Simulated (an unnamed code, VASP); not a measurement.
Ge in VASP and in the unnamed code

```
Ge
1.0
     0.00000    2.82877    2.88535
     2.82877    0.00000    2.88535
     2.82877    2.82877    0.00000
Ge
2
Direct
  0.50000 0.50000 0.50000
  0.75000 0.75000 0.75000
```

Change from the starting cell: zz strain of +2 %.

Alike in both runs: task single point; functional PBEsol; k mesh 11 × 11 × 11; occupations fermi-dirac, width 0.05 eV; no spin polarisation.

|  | VASP | unnamed code |
| --- | --- | --- |
| version | VASP 6.6.1 | unnamed code |
| potentials or method | VASP PAW PBE potentials, release 64 (Ge_d), cutoff 520 eV | all-electron LAPW, scalar-relativistic |

|  | VASP | unnamed code | unnamed code less VASP |
| --- | --- | --- | --- |
| pressure (GPa) | -0.8 | -0.7 | +0.09 |
| traceless stress, the component that is largest in VASP (GPa) | -0.94 | -0.95 | -0.003 |

VASP's potentials were made for PBE, not for PBEsol. The unnamed code ran all-electron here, and VASP with PAW potentials.

Cost of the runs:

|  | VASP | unnamed code |
| --- | --- | --- |
| wall time | not given | 28 s |
| run on | 1 core | 1 thread |
| processor | Intel Xeon Platinum 8488C (Sapphire Rapids) | Intel Xeon Platinum 8488C (Sapphire Rapids) |
| launch command | `mpirun -np 1 vasp_std > vasp.out` | `dft run input.yaml --threads 1 --pin off --max-ram 3072MiB --backend cpu --events-out ev --progress --plain --runs-dir out` |

Each run was timed once on a host shared with other jobs, which can slow it. A run may also have computed things that aren't shown. The unnamed code was a development build.
